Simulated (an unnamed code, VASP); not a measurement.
## One calculation of CaSe, two programs

The input INCAR:

```
PREC = Accurate
ENCUT = 520
EDIFF = 1E-6
ISMEAR = -1
SIGMA = 0.02
LREAL = False
LASPH = True
NELM = 80
ALGO = Normal
ISIF = 2
LWAVE = False
LCHARG = False
GGA = PE
NBANDS = 24
```

KPOINTS

```
regular mesh
0
Gamma
  6 6 4
```

POSCAR

```
CaSe
1.0
    5.0055966716      0.0000000000      0.0000000000
   -2.5027983358      4.3349738787      0.0000000000
    0.0000000000      0.0000000000      5.8757322757
Ca Se
2 2
Direct
    0.3333333333      0.6666666667     -0.0624992795
    0.6666666667      0.3333333333      0.4375007205
    0.3333333333      0.6666666667      0.4374992795
    0.6666666667      0.3333333333      0.9374992795
```

Input for the unnamed code:

```yaml
crystal:
  lattice:
    - [5.0055966716, 0.0, 0.0]
    - [-2.5027983358, 4.3349738787, 0.0]
    - [0.0, 0.0, 5.8757322757]
  atoms:
    - { symbol: Ca, position: [0.3333333333, 0.6666666667, -0.0624992795] }
    - { symbol: Ca, position: [0.6666666667, 0.3333333333, 0.4375007205] }
    - { symbol: Se, position: [0.3333333333, 0.6666666667, 0.4374992795] }
    - { symbol: Se, position: [0.6666666667, 0.3333333333, 0.9374992795] }
kpoints:
  mp_grid: { grid: [6, 6, 4] }
  band_path:
    path:
      - [0.0, 0.0, 0.0]
      - [0.5, 0.0, 0.0]
      - [0.3333333333, 0.3333333333, 0.0]
      - [0.0, 0.0, 0.5]
      - [0.5, 0.0, 0.5]
      - [0.3333333333, 0.3333333333, 0.5]
    npoints: 1
hamiltonian:
  xc: pbe
scf:
  occupations: { method: fermi_dirac, width: 0.02 }
  n_extra_bands: 5
output:
  forces: true
  stress: true
  eigenvalues: true
```

Alike in both runs: task single point; functional PBE; k mesh 6 × 6 × 4; occupations fermi-dirac, width 0.02 eV; no spin polarisation.

```csv
,VASP,unnamed code
version,VASP 6.6.1,unnamed code
potentials or method,"VASP PAW PBE potentials, release 64 (Ca_sv, Se)","plane waves, PAW"
plane-wave cutoff (eV),520,420
valence electrons in the cell,32,52
```

VASP gave:

| Item | Value |
| --- | --- |
| gap on the k mesh at the Fermi level (eV) | 2.44 |
| pressure (GPa) | 0.6 |

Estimate the unnamed code's values.

gap on the k mesh at the Fermi level (eV): 2.45; pressure (GPa): 0.5.

With one functional, cell and mesh, what is left measures potentials, basis and numerics. VASP's potentials hold 32 valence electrons a cell and the unnamed code's 52, so a difference there can come from the potentials and not from the codes. The unnamed code's warnings: structure snapped to symmetry.

Cost of the runs:

- unnamed code: 12 s of wall time on 2 threads (processor not recorded), started by `dft run input.yaml --threads 2 --pin off --max-ram 2211MiB --backend cpu --events-out ev --progress --plain --runs-dir out`.

Each time is that of a single run on a host shared with other jobs, which can slow it. A time includes anything else that the run computed. The unnamed code was a development build.
